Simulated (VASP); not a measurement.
# Co (Im-3m) in VASP: single point with PBE

Aim: the single point of Co with PBE.

All numbers are computed with VASP 6.6.1; they aren't measurements. Logs are shortened: lines on timing, memory, paths and dates and some standing lists are left out, and cuts for length are marked.

### Step 1. The cell of the first run

It takes space group Im-3m (No. 229, cubic). Conventional cell: a = 2.809 Å, b = 2.809 Å, c = 2.809 Å, α = 90.00°, β = 90.00°, γ = 90.00°. Co (site symmetry m-3m) has 14 Co at 2.43 to 2.81 Å within 3.2 Å.

This isn't the form of Co at room conditions, which is hcp.

### Step 2. Single point, PBE, collinear spin, ferromagnetic start (11.09 Å³/atom)

Contents of INCAR:

```
  ALGO = Normal
  EDIFF = 1E-6
  ENCUT = 690
  GGA = PE
  GGA_COMPAT = False
  ISIF = 2
  ISMEAR = 0
  ISPIN = 2
  LASPH = True
  LCHARG = True
  LELF = True
  LMAXMIX = 4
  LORBIT = 11
  LREAL = False
  LVHAR = True
  LWAVE = False
  MAGMOM = 1.99
  NBANDS = 18
  NELM = 200
  PREC = Accurate
  SIGMA = 0.05
```

Contents of KPOINTS:

```
k-points
0
Gamma
  20 20 20
```

Contents of POSCAR:

```
Co
1.0
   -1.4047453212      1.4047453212      1.4047453212
    1.4047453212     -1.4047453212      1.4047453212
    1.4047453212      1.4047453212     -1.4047453212
Co
1
Direct
    0.0000000000      0.0000000000      0.0000000000
```

Potentials or basis: VASP PAW PBE potentials, release 64 (Co_sv).

Command:

```sh
cat potpaw_PBE.64/Co_sv/POTCAR > POTCAR
mpirun -np 1 vasp_std > vasp.out
```

OUTCAR:

```text
EDIFF = 1E-6
   ENCUT = 690
   GGA = PE
   ISIF = 2
   ISMEAR = 0
   ISPIN = 2
   LASPH = True
   LORBIT = 11
   LREAL = False
   NELM = 200
   PREC = Accurate

 ion  position               nearest neighbor table
   1  0.000  0.000  0.000-

  LATTYP: Found a body centered cubic cell.
 ALAT       =     2.8094906424

  Lattice vectors:

 A1 = (  -1.4047453212,   1.4047453212,   1.4047453212)
 A2 = (   1.4047453212,  -1.4047453212,   1.4047453212)
 A3 = (   1.4047453212,   1.4047453212,  -1.4047453212)

Analysis of symmetry for initial positions (statically):
=====================================================================
 Subroutine PRICEL returns:
 Original cell was already a primitive cell.

 Routine SETGRP: Setting up the symmetry group for a
 body centered cubic supercell.

 Subroutine GETGRP returns: Found 48 space group operations
 (whereof 48 operations were pure point group operations)
 out of a pool of 48 trial point group operations.

The static configuration has the point symmetry O_h .

Analysis of symmetry for dynamics (positions and initial velocities):
=====================================================================
 Subroutine PRICEL returns:
 Original cell was already a primitive cell.

 Routine SETGRP: Setting up the symmetry group for a
 body centered cubic supercell.

 Subroutine GETGRP returns: Found 48 space group operations
 (whereof 48 operations were pure point group operations)
 out of a pool of 48 trial point group operations.

The dynamic configuration has the point symmetry O_h .

Analysis of structural, dynamic, and magnetic symmetry:
=====================================================================
 Subroutine PRICEL returns:
 Original cell was already a primitive cell.

 Routine SETGRP: Setting up the symmetry group for a
 body centered cubic supercell.

 Subroutine GETGRP returns: Found 48 space group operations
 (whereof 48 operations were pure point group operations)
 out of a pool of 48 trial point group operations.

The overall configuration has the point symmetry O_h .

 Subroutine INISYM returns: Found 48 space group operations
 (whereof 48 operations are pure point group operations),
 and found     1 'primitive' translations

----------------------------------------------------------------------------------------

                                     Primitive cell

  volume of cell :      11.0880

  direct lattice vectors                    reciprocal lattice vectors
    -1.404745321  1.404745321  1.404745321     0.000000000  0.355936405  0.355936405
     1.404745321 -1.404745321  1.404745321     0.355936405  0.000000000  0.355936405
     1.404745321  1.404745321 -1.404745321     0.355936405  0.355936405  0.000000000

  length of vectors
     2.433090268  2.433090268  2.433090268     0.503370092  0.503370092  0.503370092

  position of ions in fractional coordinates (direct lattice)
     0.000000000  0.000000000  0.000000000

  ion indices of the primitive-cell ions
   primitive index   ion index
                 1           1

----------------------------------------------------------------------------------------

 KPOINTS: k-points

Automatic generation of k-mesh.
 Grid dimensions read from file:
 generate k-points for:   20   20   20

 Generating k-lattice:

  Cartesian coordinates                     Fractional coordinates (reciprocal lattice)
     0.000000000  0.017796820  0.017796820     0.050000000  0.000000000  0.000000000
     0.017796820  0.000000000  0.017796820     0.000000000  0.050000000  0.000000000
     0.017796820  0.017796820  0.000000000     0.000000000  0.000000000  0.050000000

  Length of vectors
     0.025168505  0.025168505  0.025168505

  Shift w.r.t. Gamma in fractional coordinates (k-lattice)
     0.000000000  0.000000000  0.000000000

 Subroutine IBZKPT returns following result:
 ===========================================

 Found    256 irreducible k-points:

 Following reciprocal coordinates:
            Coordinates               Weight
  0.000000  0.000000  0.000000      1.000000
  0.050000  0.000000  0.000000     12.000000
  0.100000  0.000000  0.000000     12.000000
  0.150000  0.000000  0.000000     12.000000
  0.200000  0.000000  0.000000     12.000000
  0.250000  0.000000  0.000000     12.000000
[... 16 lines left out ...]
  0.200000  0.100000  0.000000     48.000000
  0.250000  0.100000  0.000000     48.000000
 [... further k-points ...]
   k-points           NKPTS =    256   k-points in BZ     NKDIM =    256   number of bands    NBANDS=     18
   number of dos      NEDOS =    301   number of ions     NIONS =      1
   total plane-waves  NPLWV =  13824
   dimension x,y,z NGX =    24 NGY =   24 NGZ =   24
   dimension x,y,z NGXF=    48 NGYF=   48 NGZF=   48
   ions per type =               1
   NGX,Y,Z   is equivalent  to a cutoff of  16.40, 16.40, 16.40 a.u.
   NGXF,Y,Z  is equivalent  to a cutoff of  32.80, 32.80, 32.80 a.u.
 SYSTEM =  unknown system
   PREC   = accura    normal or accurate (medium, high low for compatibility)
   ISTART =      0    job   : 0-new  1-cont  2-samecut
   ICHARG =      2    charge: 1-file 2-atom 10-const
   ISPIN  =      2    spin polarized calculation?
   LNONCOLLINEAR =      F non collinear calculations
   LSORBIT =      F    spin-orbit coupling
   LASPH  =      T    aspherical Exc in radial PAW
   ENCUT  =  690.0 eV  50.71 Ry    7.12 a.u.   5.21  5.21  5.21*2*pi/ulx,y,z
   NELM   =    200;   NELMIN=  2; NELMDL= -5     # of ELM steps
   EDIFF  = 0.1E-05   stopping-criterion for ELM
   LREAL  =      F    real-space projection
   EDIFFG = 0.1E-04   stopping-criterion for IOM
   NSW    =      0    number of steps for IOM
   IBRION =     -1    ionic relax: 0-MD 1-quasi-New 2-CG
   NFREE  =      0    steps in history (QN), initial steepest desc. (CG)
   ISIF   =      2    stress and relaxation
   ISYM   =      2    0-nonsym 1-usesym 2-fastsym
   POTIM  = 0.5000    time-step for ionic-motion
   TEBEG  =    0.0;   TEEND  =   0.0 temperature during run
   PSTRESS=    0.0 pullay stress
   NELECT =      17.0000    total number of electrons
   NUPDOWN=      -1.0000    fix difference up-down
   EMIN   =  10.00;   EMAX   =-10.00  energy-range for DOS
   EFERMI =   0.00;   METHOD = LEGACY
   ISMEAR =     0;   SIGMA  =   0.05  broadening in eV -4-tet -1-fermi 0-gaus
   EFERMI_NEDOS =   21; number of points for ismear=-14 and -15
   IALGO  =     38    algorithm
   IMIX   =      4    mixing-type and parameters
     AMIX     =   0.40;   BMIX     =  1.00
     AMIX_MAG =   1.60;   BMIX_MAG =  1.00
  volume/ion in A,a.u.               =      11.09        74.83
  Fermi-wavevector in a.u.,A,eV,Ry     =   1.887731  3.567295 48.484770  3.563530
  Thomas-Fermi vector in A             =   2.929706
   LORBIT       =     11    0 simple, 1 ext, 2 COOP (PROOUT), +10 PAW based schemes
   GGA     = PE    functional components
   LHFCALC =     F    Hartree Fock is set to
   AEXX    =    0.0000 exact exchange contribution
   IVDW    =     0    specifies the selected vdW correction
   LEPSILON=     F    determine dielectric tensor
   LRPA    =     F    only Hartree local field effects (RPA)
 spin polarized calculation
 Gauss-broadening in eV      SIGMA  =   0.05
  energy-cutoff  :      690.00
  volume of cell :       11.09
 maximum number of plane-waves:       470
 NGX is ok and might be reduce to    24

 number of electron      16.9999992 magnetization       1.7388053

 Free energy of the ion-electron system (eV)
  ---------------------------------------------------
  ext. energy  EPLUGINS =         0.00000000
  ---------------------------------------------------
  free energy    TOTEN  =        -7.03571347 eV

  energy without entropy =       -7.03359231  energy(sigma->0) =       -7.03465289

 E-fermi :  12.0479     XC(G=0): -13.7710

 val. band max:       12.0405024218   @ k =  -0.4500  -0.4500   0.3500
 cond. band min:      12.0519439445   @ k =  -0.3500  -0.4500   0.1000
 fundamental gap:      0.0114415227
 Fermi energy:        12.0478802375

 spin component 1

 k-point     1 :       0.0000    0.0000    0.0000
  band No.  band energies     occupation
      1     -84.4809      1.00000
      2     -47.5515      1.00000
      3     -47.5515      1.00000
      4     -47.5515      1.00000
      5       2.7914      1.00000
      6       9.0051      1.00000
[... 10 lines left out ...]
     17      43.6983      0.00000
     18      43.6995      0.00000

 k-point     2 :       0.0500    0.0000    0.0000
  band No.  band energies     occupation
      1     -84.4796      1.00000
      2     -47.5586      1.00000
      3     -47.5539      1.00000
      4     -47.5514      1.00000
      5       2.8949      1.00000
      6       8.9796      1.00000
[... 10 lines left out ...]
     17      42.7349      0.00000
     18      44.1890      0.00000
[... 442 lines left out ...]
 k-point    24 :       0.2500    0.1000    0.0000
  band No.  band energies     occupation
      1     -84.4438      1.00000
      2     -47.7523      1.00000
      3     -47.6206      1.00000
      4     -47.5613      1.00000
      5       6.0363      1.00000
      6       8.3566      1.00000
[... 10 lines left out ...]
     17      48.4776      0.00000
     18      50.4140      0.00000

 [... further k-points ...]

 spin component 2

 k-point     1 :       0.0000    0.0000    0.0000
  band No.  band energies     occupation
      1     -82.2863      1.00000
      2     -45.4003      1.00000
      3     -45.4003      1.00000
      4     -45.4003      1.00000
      5       2.8283      1.00000
      6      10.5377      1.00000
[... 10 lines left out ...]
     17      44.3009      0.00000
     18      44.3010      0.00000

 k-point     2 :       0.0500    0.0000    0.0000
  band No.  band energies     occupation
      1     -82.2848      1.00000
      2     -45.4082      1.00000
      3     -45.4029      1.00000
      4     -45.4002      1.00000
      5       2.9321      1.00000
      6      10.5078      1.00000
[... 10 lines left out ...]
     17      42.9903      0.00000
     18      44.5771      0.00000
[... 442 lines left out ...]
 k-point    24 :       0.2500    0.1000    0.0000
  band No.  band energies     occupation
      1     -82.2462      1.00000
      2     -45.6205      1.00000
      3     -45.4756      1.00000
      4     -45.4113      1.00000
      5       6.2923      1.00000
      6       9.7808      1.00000
[... 10 lines left out ...]
     17      48.5853      0.00000
     18      50.6732      0.00000

 [... further k-points ...]
[... 5 lines left out ...]
  --------------------------------------------------------------------------------------
  -------------------------------------------------------------------------------------
  Total       -0.0843017     -0.0843017     -0.0843017      0.0000000      0.0000000      0.0000000
  in kB      -12.1813152    -12.1813152    -12.1813152      0.0000000      0.0000000      0.0000000
  external PRESSURE =     -12.1813152 kB  Pullay stress =       0.0000000 kB

 VOLUME and BASIS-vectors are now :
 -----------------------------------------------------------------------------
  energy-cutoff  :      690.00
  volume of cell :       11.09
      direct lattice vectors                 reciprocal lattice vectors
    -1.404745321  1.404745321  1.404745321     0.000000000  0.355936405  0.355936405
     1.404745321 -1.404745321  1.404745321     0.355936405  0.000000000  0.355936405
     1.404745321  1.404745321 -1.404745321     0.355936405  0.355936405  0.000000000

 POSITION                                       TOTAL-FORCE (eV/Angst)
 -----------------------------------------------------------------------------------
      0.00000      0.00000      0.00000         0.000000      0.000000      0.000000
 -----------------------------------------------------------------------------------
    total drift:                                0.000000      0.000000      0.000000

  FREE ENERGIE OF THE ION-ELECTRON SYSTEM (eV)
  ---------------------------------------------------
  free  energy   TOTEN  =        -7.0357134739 eV

  energy  without entropy=       -7.0335923140  energy(sigma->0) =       -7.03465289

 total charge

# of ion       s       p       d       tot
------------------------------------------
    1        2.242   6.119   6.674  15.035

 magnetization (x)

# of ion       s       p       d       tot
------------------------------------------
    1        0.001  -0.011   1.805   1.795
```

Run time: 99 s. Hardware: 1 thread of Intel Xeon Platinum 8259CL at 2.50GHz (Skylake/Cascade Lake), shared host; peak memory 0.23 GiB.

Results:

```
Free energy                                           : -7.0357 eV
Pressure                                              : -1.2 GPa
Net moment                                            : 1.74 μB per cell
Site moments                                          : Co +1.79 μB
Valence electrons inside the program's atomic spheres : Co 15.04
```
